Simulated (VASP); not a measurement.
# Pt (P6_3/mmc) in VASP: notebook

The runs below take Pt through single point, with r2SCAN.

Program: VASP 6.6.1. These are calculated values, not measurements. Logs are shortened: lines on timing, memory, paths and dates and some standing lists are left out, and cuts for length are marked.

## 1. The cell of the first run

It takes space group P6_3/mmc (No. 194, hexagonal). The conventional cell has a = 2.651 Å, b = 2.651 Å, c = 4.908 Å, α = 90.00°, β = 90.00°, γ = 120.00°. Pt (site symmetry -6m2) has 12 Pt at 2.65 to 2.89 Å within 3.5 Å.

This isn't the form of Pt at room conditions, which is fcc.

## 2. Single point, r2SCAN (strain -0.030 along x and y, +0.030 along z)

The input, POSCAR:

```
Pt
1.0
    2.6509802351      0.0000000000      0.0000000000
   -1.3254901176      2.2958162285      0.0000000000
    0.0000000000      0.0000000000      4.9083138610
Pt
2
Direct
    0.6666666667      0.3333333333      0.7500000000
    0.3333333333      0.6666666667      0.2500000000
```

The input, INCAR.step1:

```
SYSTEM = Pt
  PREC = Accurate
  ENCUT = 520
  ISMEAR = 0
  SIGMA = 0.15
  LREAL = .False.
  LASPH = .True.
  NELM = 100
  NBANDS = 17
  GGA = PE
  ALGO = Normal
  EDIFF = 1E-4
  LWAVE = .True.
  LCHARG = .False.
```

The input, INCAR.step2:

```
SYSTEM = Pt
  PREC = Accurate
  ENCUT = 520
  EDIFF = 1E-6
  ISMEAR = 0
  SIGMA = 0.15
  LREAL = .False.
  LASPH = .True.
  NELM = 100
  ALGO = Normal
  ISIF = 2
  LWAVE = .False.
  LCHARG = .False.
  METAGGA = R2SCAN
  LMIXTAU = .True.
  NBANDS = 17
  ISTART = 1
```

The input, KPOINTS:

```
Automatic mesh
0
Gamma
  24 24 12
  0 0 0
```

Potentials or basis: VASP PAW PBE potentials, release 64 (Pt).

The run is started by

```sh
$ cat potpaw_PBE.64/Pt/POTCAR > POTCAR
$ cp INCAR.step1 INCAR
$ mpirun -np 1 vasp_std > vasp.out
$ cp INCAR.step2 INCAR
$ mpirun -np 1 vasp_std > vasp.out
```

OUTCAR:

```text
SYSTEM = Pt
   PREC = Accurate
   ENCUT = 520
   EDIFF = 1E-6
   ISMEAR = 0
   LREAL = .False.
   LASPH = .True.
   NELM = 100
   ISIF = 2
   METAGGA = R2SCAN
   ISTART = 1

 ion  position               nearest neighbor table
   1  0.667  0.333  0.750-   2 2.89   2 2.89   2 2.89   2 2.89   2 2.89   2 2.89
   2  0.333  0.667  0.250-   1 2.89   1 2.89   1 2.89   1 2.89   1 2.89   1 2.89

  LATTYP: Found a hexagonal cell.
 ALAT       =     2.6509802351
 C/A-ratio  =     1.8515090365

  Lattice vectors:

 A1 = (   2.6509802351,   0.0000000000,   0.0000000000)
 A2 = (  -1.3254901176,   2.2958162285,   0.0000000000)
 A3 = (   0.0000000000,   0.0000000000,   4.9083138610)

Analysis of symmetry for initial positions (statically):
=====================================================================
 Subroutine PRICEL returns:
 Original cell was already a primitive cell.

 Routine SETGRP: Setting up the symmetry group for a
 hexagonal supercell.

 Subroutine GETGRP returns: Found 24 space group operations
 (whereof 12 operations were pure point group operations)
 out of a pool of 24 trial point group operations.

The static configuration has the point symmetry D_3d.
 The point group associated with its full space group is D_6h.

Analysis of symmetry for dynamics (positions and initial velocities):
=====================================================================
 Subroutine PRICEL returns:
 Original cell was already a primitive cell.

 Routine SETGRP: Setting up the symmetry group for a
 hexagonal supercell.

 Subroutine GETGRP returns: Found 24 space group operations
 (whereof 12 operations were pure point group operations)
 out of a pool of 24 trial point group operations.

The dynamic configuration has the point symmetry D_3d.
 The point group associated with its full space group is D_6h.

 Subroutine INISYM returns: Found 24 space group operations
 (whereof 12 operations are pure point group operations),
 and found     1 'primitive' translations

----------------------------------------------------------------------------------------

                                     Primitive cell

  volume of cell :      29.8728

  direct lattice vectors                    reciprocal lattice vectors
     2.650980235  0.000000000  0.000000000     0.377218957  0.217787467  0.000000000
    -1.325490118  2.295816229  0.000000000     0.000000000  0.435574933  0.000000000
     0.000000000  0.000000000  4.908313861     0.000000000  0.000000000  0.203735953

  length of vectors
     2.650980235  2.650980235  4.908313861     0.435574933  0.435574933  0.203735953

  position of ions in fractional coordinates (direct lattice)
     0.666666667  0.333333333  0.750000000
     0.333333333  0.666666667  0.250000000

  ion indices of the primitive-cell ions
   primitive index   ion index
                 1           1
                 2           2

----------------------------------------------------------------------------------------

 KPOINTS: Automatic mesh

Automatic generation of k-mesh.
 Grid dimensions read from file:
 generate k-points for:   24   24   12

 Generating k-lattice:

  Cartesian coordinates                     Fractional coordinates (reciprocal lattice)
     0.015717457  0.009074478  0.000000000     0.041666667  0.000000000  0.000000000
     0.000000000  0.018148956  0.000000000     0.000000000  0.041666667  0.000000000
     0.000000000  0.000000000  0.016977996     0.000000000  0.000000000  0.083333333

  Length of vectors
     0.018148956  0.018148956  0.016977996

  Shift w.r.t. Gamma in fractional coordinates (k-lattice)
     0.000000000  0.000000000  0.000000000

 Subroutine IBZKPT returns following result:
 ===========================================

 Found    427 irreducible k-points:

 Following reciprocal coordinates:
            Coordinates               Weight
  0.000000  0.000000  0.000000      1.000000
  0.041667  0.000000  0.000000      6.000000
  0.083333  0.000000  0.000000      6.000000
  0.125000  0.000000  0.000000      6.000000
  0.166667  0.000000  0.000000      6.000000
  0.208333 -0.000000  0.000000      6.000000
[... 16 lines left out ...]
  0.416667  0.041667  0.000000     12.000000
  0.458333  0.041667  0.000000     12.000000
 [... further k-points ...]
   k-points           NKPTS =    427   k-points in BZ     NKDIM =    427   number of bands    NBANDS=     17
   number of dos      NEDOS =    301   number of ions     NIONS =      2
   total plane-waves  NPLWV =  16000
   dimension x,y,z NGX =    20 NGY =   20 NGZ =   40
   dimension x,y,z NGXF=    40 NGYF=   40 NGZF=   80
   ions per type =               2
   NGX,Y,Z   is equivalent  to a cutoff of  12.54, 12.54, 13.55 a.u.
   NGXF,Y,Z  is equivalent  to a cutoff of  25.08, 25.08, 27.10 a.u.
 SYSTEM =  Pt
   PREC   = accura    normal or accurate (medium, high low for compatibility)
   ISTART =      1    job   : 0-new  1-cont  2-samecut
   ICHARG =      0    charge: 1-file 2-atom 10-const
   ISPIN  =      1    spin polarized calculation?
   LNONCOLLINEAR =      F non collinear calculations
   LSORBIT =      F    spin-orbit coupling
   LASPH  =      T    aspherical Exc in radial PAW
   ENCUT  =  520.0 eV  38.22 Ry    6.18 a.u.   4.93  4.93  9.13*2*pi/ulx,y,z
   NELM   =    100;   NELMIN=  2; NELMDL=  0     # of ELM steps
   EDIFF  = 0.1E-05   stopping-criterion for ELM
   LREAL  =      F    real-space projection
   EDIFFG = 0.1E-04   stopping-criterion for IOM
   NSW    =      0    number of steps for IOM
   IBRION =     -1    ionic relax: 0-MD 1-quasi-New 2-CG
   NFREE  =      0    steps in history (QN), initial steepest desc. (CG)
   ISIF   =      2    stress and relaxation
   ISYM   =      2    0-nonsym 1-usesym 2-fastsym
   POTIM  = 0.5000    time-step for ionic-motion
   TEBEG  =    0.0;   TEEND  =   0.0 temperature during run
   PSTRESS=    0.0 pullay stress
   NELECT =      20.0000    total number of electrons
   NUPDOWN=      -1.0000    fix difference up-down
   EMIN   =  10.00;   EMAX   =-10.00  energy-range for DOS
   EFERMI =   0.00;   METHOD = LEGACY
   ISMEAR =     0;   SIGMA  =   0.15  broadening in eV -4-tet -1-fermi 0-gaus
   EFERMI_NEDOS =   21; number of points for ismear=-14 and -15
   IALGO  =     38    algorithm
   IMIX   =      4    mixing-type and parameters
     AMIX     =   0.40;   BMIX     =  1.00
     AMIX_MAG =   1.60;   BMIX_MAG =  1.00
  volume/ion in A,a.u.               =      14.94       100.80
  Fermi-wavevector in a.u.,A,eV,Ry     =   1.432164  2.706398 27.906837  2.051095
  Thomas-Fermi vector in A             =   2.551822
   LORBIT       =      0    0 simple, 1 ext, 2 COOP (PROOUT), +10 PAW based schemes
   METAGGA = R2SCAN    functional components
   LHFCALC =     F    Hartree Fock is set to
   AEXX    =    0.0000 exact exchange contribution
   IVDW    =     0    specifies the selected vdW correction
   LEPSILON=     F    determine dielectric tensor
   LRPA    =     F    only Hartree local field effects (RPA)
 non-spin polarized calculation
 Gauss-broadening in eV      SIGMA  =   0.15
  energy-cutoff  :      520.00
  volume of cell :       29.87
 maximum number of plane-waves:       825
 NGX is ok and might be reduce to    20

 number of electron      20.0000000 magnetization

 Free energy of the ion-electron system (eV)
  ---------------------------------------------------
  ext. energy  EPLUGINS =         0.00000000
  ---------------------------------------------------
  free energy    TOTEN  =      -102.78064933 eV

  energy without entropy =     -102.75407181  energy(sigma->0) =     -102.76736057

 E-fermi :  11.1507     XC(G=0): -14.6673

 val. band max:       11.1506091456   @ k =   0.3333   0.2500   0.4167
 cond. band min:      11.1516968458   @ k =   0.2500   0.1667   0.1667
 fundamental gap:      0.0010877002
 Fermi energy:        11.1506553436

 k-point     1 :       0.0000    0.0000    0.0000
  band No.  band energies     occupation
      1       0.5837      2.00000
      2       3.0021      2.00000
      3       6.2526      2.00000
      4       7.2337      2.00000
      5       7.2337      2.00000
      6       7.5407      2.00000
[... 9 lines left out ...]
     16      29.2730      0.00000
     17      34.9504      0.00000

 k-point     2 :       0.0417    0.0000    0.0000
  band No.  band energies     occupation
      1       0.6588      2.00000
      2       3.0759      2.00000
      3       6.2754      2.00000
      4       7.1988      2.00000
      5       7.2930      2.00000
      6       7.4979      2.00000
[... 9 lines left out ...]
     16      29.3990      0.00000
     17      34.4554      0.00000

 k-point     3 :       0.0833    0.0000    0.0000
  band No.  band energies     occupation
      1       0.8805      2.00000
      2       3.2905      2.00000
      3       6.3282      2.00000
      4       7.1149      2.00000
      5       7.3851      2.00000
      6       7.4691      2.00000
[... 9 lines left out ...]
     16      29.7375      0.00000
     17      33.2915      0.00000

 k-point     4 :       0.1250    0.0000    0.0000
  band No.  band energies     occupation
      1       1.2370      2.00000
      2       3.6216      2.00000
      3       6.3559      2.00000
      4       7.0152      2.00000
      5       7.2844      2.00000
      6       7.7575      2.00000
[... 9 lines left out ...]
     16      30.1114      0.00000
     17      32.0938      0.00000
[... 343 lines left out ...]
      1       3.8462      2.00000
      2       4.0713      2.00000
      3       5.0285      2.00000
      4       7.1668      2.00000
      5       7.2223      2.00000
      6       8.1515      2.00000
[... 9 lines left out ...]
     16      25.9804      0.00000
     17      26.0668      0.00000

 k-point    23 :       0.4167    0.0417    0.0000
  band No.  band energies     occupation
      1       3.8214      2.00000
      2       3.9875      2.00000
      3       4.8615      2.00000
      4       7.0937      2.00000
      5       7.5280      2.00000
      6       8.0637      2.00000
[... 9 lines left out ...]
     16      25.2871      0.00000
     17      25.5227      0.00000

 k-point    24 :       0.4583    0.0417    0.0000
  band No.  band energies     occupation
      1       3.7848      2.00000
      2       3.9543      2.00000
      3       4.7777      2.00000
      4       7.0281      2.00000
      5       7.7599      2.00000
      6       8.0190      2.00000
[... 9 lines left out ...]
     16      24.9237      0.00000
     17      25.2544      0.00000

 [... further k-points ...]

------------------------ aborting loop because EDIFF is reached ----------------------------------------

  FORCE on cell =-STRESS in cart. coord.  units (eV):
  Direction    XX          YY          ZZ          XY          YZ          ZX
  --------------------------------------------------------------------------------------
  -------------------------------------------------------------------------------------
  Total        3.8013059      3.8013059      0.0436738     -0.0000000     -0.0000000      0.0000000
  in kB      203.8766410    203.8766410      2.3423691     -0.0000000     -0.0000000      0.0000000
  external PRESSURE =     136.6985504 kB  Pullay stress =       0.0000000 kB

 VOLUME and BASIS-vectors are now :
 -----------------------------------------------------------------------------
  energy-cutoff  :      520.00
  volume of cell :       29.87
      direct lattice vectors                 reciprocal lattice vectors
     2.650980235  0.000000000  0.000000000     0.377218957  0.217787467  0.000000000
    -1.325490118  2.295816229  0.000000000     0.000000000  0.435574933  0.000000000
     0.000000000  0.000000000  4.908313861     0.000000000  0.000000000  0.203735953

 POSITION                                       TOTAL-FORCE (eV/Angst)
 -----------------------------------------------------------------------------------
      1.32549      0.76527      3.68124        -0.000000     -0.000000      0.000000
     -0.00000      1.53054      1.22708         0.000000      0.000000      0.000000
 -----------------------------------------------------------------------------------
    total drift:                                0.000000     -0.000000      0.000000

  FREE ENERGIE OF THE ION-ELECTRON SYSTEM (eV)
  ---------------------------------------------------
  free  energy   TOTEN  =      -102.7806493255 eV

  energy  without entropy=     -102.7540718098  energy(sigma->0) =     -102.76736057
```

Wall time 17 min (1 thread of Intel Xeon 8259CL, shared host); peak memory 0.3 GiB.

Results:

- Free energy: -102.7806 eV
- Pressure: 13.7 GPa
- Band gap on the k mesh: zero (bands 10 and 11 overlap by 1.74 eV)

Levels at points of the mesh, in eV from the Fermi level:
```csv
k point,band 7,band 8,band 9,band 10,band 11,band 12,band 13,band 14
"(0.00, 0.00, 0.00)",-3.61,-1.61,-1.61,-1.22,-0.22,-0.22,4.44,15.40
"(0.50, 0.00, 0.00)",-2.54,-0.24,0.72,0.87,2.67,4.36,8.06,9.11
"(0.00, 0.00, 0.50)",-3.86,-3.86,-0.79,-0.79,-0.79,-0.79,11.50,11.50
"(0.50, 0.00, 0.50)",-0.94,-0.94,0.80,0.80,1.87,1.87,7.66,7.66
```

Caveat: the cell differs from its parent crystal (strain -0.030 along x and y, +0.030 along z); the stress differs along the axes, from 0 to 20 GPa; the PAW data sets were made with another functional, which shifts forces and pressure a little; spin-orbit coupling is left out, which moves the levels of the heavy elements.

## 3. Single point, r2SCAN (strain +0.000 along x and y, -0.030 along z)

The input, POSCAR:

```
Pt
1.0
    2.7329693145      0.0000000000      0.0000000000
   -1.3664846573      2.3668208541      0.0000000000
    0.0000000000      0.0000000000      4.6223926652
Pt
2
Direct
    0.6666666667      0.3333333333      0.7500000000
    0.3333333333      0.6666666667      0.2500000000
```

The input, INCAR.step1:

```
SYSTEM = Pt
PREC = Accurate ; ENCUT = 520
ISMEAR = 0 ; SIGMA = 0.15
LREAL = .False. ; LASPH = .True.
NELM = 100 ; NBANDS = 17
GGA = PE ; ALGO = Normal
EDIFF = 1E-4 ; LWAVE = .True.
LCHARG = .False.
```

The input, INCAR.step2:

```
SYSTEM = Pt
PREC = Accurate ; ENCUT = 520
EDIFF = 1E-6 ; ISMEAR = 0
SIGMA = 0.15 ; LREAL = .False.
LASPH = .True. ; NELM = 100
ALGO = Normal ; ISIF = 2
LWAVE = .False. ; LCHARG = .False.
METAGGA = R2SCAN ; LMIXTAU = .True.
NBANDS = 17 ; ISTART = 1
```

KPOINTS is that of step 2.

Potentials or basis: VASP PAW PBE potentials, release 64 (Pt).

The run is started by

```sh
$ cat potpaw_PBE.64/Pt/POTCAR > POTCAR
$ cp INCAR.step1 INCAR
$ mpirun -np 1 vasp_std > vasp.out
$ cp INCAR.step2 INCAR
$ mpirun -np 1 vasp_std > vasp.out
```

It took 13 min on 1 thread of Intel Xeon 8259CL, shared host; peak memory 0.3 GiB.

It converged, with:

```yaml
Free_energy: -102.8607 eV
Pressure: 9.1 GPa
Band_gap_on_the_k_mesh: zero (bands 10 and 11 overlap by 1.45 eV)
```

Stress tensor (GPa, compression positive):
```
 7.52  0.00  0.00
 0.00  7.52  0.00
 0.00  0.00 12.32
```

Levels at points of the mesh, in eV from the Fermi level:
```csv
k point,band 7,band 8,band 9,band 10,band 11,band 12,band 13,band 14
"(0.00, 0.00, 0.00)",-3.39,-2.28,-2.28,-0.60,-0.31,-0.31,5.68,15.83
"(0.50, 0.00, 0.00)",-2.97,0.05,0.21,0.48,2.49,4.07,8.04,9.78
"(0.00, 0.00, 0.50)",-3.88,-3.88,-0.97,-0.97,-0.97,-0.97,13.54,13.54
"(0.50, 0.00, 0.50)",-0.96,-0.96,0.37,0.37,1.84,1.84,7.15,7.15
```

Caveat: the cell differs from its parent crystal (strain +0.000 along x and y, -0.030 along z); the cell stands under pressure; the PAW data sets were made with another functional, which shifts forces and pressure a little; spin-orbit coupling is left out, which moves the levels of the heavy elements.
